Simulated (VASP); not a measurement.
# InSb3 (Pm-3m) in VASP: a series of runs, part 2 of 2

VASP 6.6.1. The steps go on from the part before.

## Step 5: Relaxation of cell and atoms, r2SCAN, target pressure 15 GPa, at which the enthalpy is minimised

This run uses another cell than the first one, of 27.30 Å³/atom.

File POSCAR:

```
InSb3
1.0
    4.7800000000      0.0000000000      0.0000000000
    0.0000000000      4.7800000000      0.0000000000
    0.0000000000      0.0000000000      4.7800000000
In Sb
1 3
Direct
    0.0000000000      0.0000000000      0.0000000000
    0.0000000000      0.5000000000      0.5000000000
    0.5000000000      0.0000000000      0.5000000000
    0.5000000000      0.5000000000      0.0000000000
```

File INCAR.step1:

```
PREC = Accurate ; ENCUT = 550
ISMEAR = -1 ; SIGMA = 0.01
LREAL = F ; LASPH = T
NELM = 120 ; GGA = PE
ALGO = Normal ; EDIFF = 1E-5
LWAVE = T ; LCHARG = F
GGA_COMPAT = F ; IBRION = 2
ISIF = 3 ; EDIFFG = -0.005
NELMIN = 4 ; NSW = 100
```

File INCAR.step2:

```
PREC = Accurate ; ENCUT = 550
EDIFF = 1E-7 ; ISMEAR = -1
SIGMA = 0.01 ; LREAL = F
LASPH = T ; NELM = 120
ALGO = Normal ; ISIF = 3
LWAVE = F ; LCHARG = F
METAGGA = R2SCAN ; LMIXTAU = T
IBRION = 2 ; NSW = 80
EDIFFG = -0.02 ; PSTRESS = 150.0
ISTART = 1 ; GGA_COMPAT = F
NELMIN = 4
```

File KPOINTS:

```
regular mesh
0
Gamma
  3 3 3
```

Run with:

```bash
$ cat potpaw_PBE.64/In_d/POTCAR potpaw_PBE.64/Sb/POTCAR > POTCAR
$ cp INCAR.step1 INCAR
$ mpirun -np 1 vasp_std > vasp.out
$ cp INCAR.step2 INCAR
$ mpirun -np 1 vasp_std > vasp.out
```

Run time: 4.6 min. Hardware: 1 thread of Intel Xeon 8481C, shared host; peak memory 0.27 GiB.

It converged, with:

```
Free energy                                                : -98.0292 eV
Relaxed volume                                             : 22.69 Å³/atom
Relaxed cell                                               : a = 4.494 Å, b = 4.494 Å, c = 4.494 Å, α = 90.00°, β = 90.00°, γ = 90.00°
Space group after relaxing (to 0.1 Å)                      : Pm-3m (No. 221)
Energy change on relaxing (the run minimises the enthalpy) : +171.8 meV/atom
Ionic steps                                                : 7
Pressure after relaxing                                    : 15.0 GPa
Band gap on the k mesh                                     : zero (bands 14 and 15 overlap by 2.29 eV)
```

The path:
```csv
step,energy change (eV),largest force (eV/Å),pressure (GPa),volume (Å³)
1,0.0000,0.0000,-0.49,109.22
2,4.4540,0.0000,59.08,72.57
3,0.6030,0.0000,13.78,91.70
4,0.6646,0.0000,14.69,91.01
5,0.6964,0.0000,15.15,90.67
6,0.6736,0.0000,14.82,90.91
7,0.6871,0.0000,15.01,90.77
```

Final structure:
```
In Sb
1.0
     4.49410    0.00000    0.00000
     0.00000    4.49410    0.00000
     0.00000    0.00000    4.49410
In Sb
1 3
Cartesian
  0.0000 0.0000 0.0000
  0.0000 2.2470 2.2470
  2.2470 0.0000 2.2470
  2.2470 2.2470 0.0000
```

Levels at points of the mesh, in eV from the Fermi level:
| k point | band 10 | band 11 | band 12 | band 13 | band 14 | band 15 | band 16 | band 17 |
| --- | --- | --- | --- | --- | --- | --- | --- | --- |
| (0.00, 0.00, 0.00) | -5.31 | -5.31 | -3.20 | 0.91 | 0.91 | 0.91 | 2.46 | 2.46 |

Caveat: the k points lie up to 0.47 Å⁻¹ apart in the final cell, too coarse for converged energies and pressures of a metal; the cell is relaxed towards a set pressure, so the run minimises the enthalpy, not the energy; the volume moved by over 15 % at a fixed basis, so the end points are rough; the PAW data sets were made with another functional, which shifts forces and pressure a little; spin-orbit coupling is left out, which moves the levels of the heavy elements.

## Step 6: Single point, r2SCAN

This run uses another cell than the first one, of 19.10 Å³/atom.

File POSCAR:

```
InSb3
1.0
    4.2430634262      0.0000000000      0.0000000000
    0.0000000000      4.2430634262      0.0000000000
    0.0000000000      0.0000000000      4.2430634262
In Sb
1 3
Direct
    0.0000000000      0.0000000000      0.0000000000
    0.0000000000      0.5000000000      0.5000000000
    0.5000000000      0.0000000000      0.5000000000
    0.5000000000      0.5000000000      0.0000000000
```

File INCAR.step1:

```
SYSTEM = InSb3
PREC = Accurate
ENCUT = 550
ISMEAR = -1
SIGMA = 0.01
LREAL = .FALSE.
LASPH = .TRUE.
NELM = 120
NBANDS = 22
GGA = PE
ALGO = Normal
EDIFF = 1E-5
LWAVE = .TRUE.
LCHARG = .FALSE.
GGA_COMPAT = .FALSE.
```

File INCAR.step2:

```
SYSTEM = InSb3
PREC = Accurate
ENCUT = 550
EDIFF = 1E-6
ISMEAR = -1
SIGMA = 0.01
LREAL = .FALSE.
LASPH = .TRUE.
NELM = 120
ALGO = Normal
ISIF = 2
LWAVE = .FALSE.
LCHARG = .FALSE.
METAGGA = R2SCAN
LMIXTAU = .TRUE.
NBANDS = 22
ISTART = 1
GGA_COMPAT = .FALSE.
```

File KPOINTS:

```
Automatic mesh
0
G
  3 3 3
  0 0 0
```

Potentials or basis: VASP PAW PBE potentials, release 64 (In_d, Sb).

Run with:

```bash
$ cat potpaw_PBE.64/In_d/POTCAR potpaw_PBE.64/Sb/POTCAR > POTCAR
$ cp INCAR.step1 INCAR
$ mpirun -np 1 vasp_std > vasp.out
$ cp INCAR.step2 INCAR
$ mpirun -np 1 vasp_std > vasp.out
```

Run time: 40 s. Hardware: 1 thread of Intel Xeon 8481C, shared host; peak memory 0.19 GiB.

Results (log left out):

- Free energy: -95.5022 eV
- Pressure: 45.5 GPa
- Band gap on the k mesh: zero (bands 14 and 15 overlap by 3.02 eV)

Levels at points of the mesh, in eV from the Fermi level:
```csv
k point,band 9,band 10,band 11,band 12,band 13,band 14,band 15,band 16,band 17,band 18
"(0.00, 0.00, 0.00)",-6.15,-6.15,-6.15,-3.13,1.26,1.26,1.26,2.87,2.87,2.87
```

Caveat: the k points lie up to 0.49 Å⁻¹ apart, too coarse for converged energies and pressures of a metal; the PAW data sets were made with another functional, which shifts forces and pressure a little; spin-orbit coupling is left out, which moves the levels of the heavy elements.

## Step 7: Overview

```tsv
task	cell	gap on the mesh (eV)	pressure (GPa)
single point	a = 4.493 Å, 4 atoms	none	15.1
single point	a = 4.767 Å, 4 atoms	none	0.0
relaxation of cell and atoms	relaxed from a = 4.780 Å, 4 atoms	none	0.0
relaxation of cell and atoms	relaxed to 15 GPa from a = 4.780 Å, 4 atoms	none	15.0
single point	a = 4.243 Å, 4 atoms	none	45.5
```

Alike in all rows: level r2SCAN; potentials or basis VASP PAW PBE potentials, release 64 (In_d, Sb); no spin polarisation; k mesh 3 × 3 × 3; cutoff (eV) 550; smearing fermi-dirac 0.01 eV.

Caveats: all runs use coarse meshes; the PAW data sets were made with another functional, which shifts forces and pressure a little; spin-orbit coupling is left out, which moves the levels of the heavy elements; the cell is relaxed towards a set pressure, so the run minimises the enthalpy, not the energy (at least some runs); the volume moved by over 15 % at a fixed basis, so the end points are rough (at least some runs).

Total energies depend on the potentials used, so only differences within one code and one set of settings carry meaning.
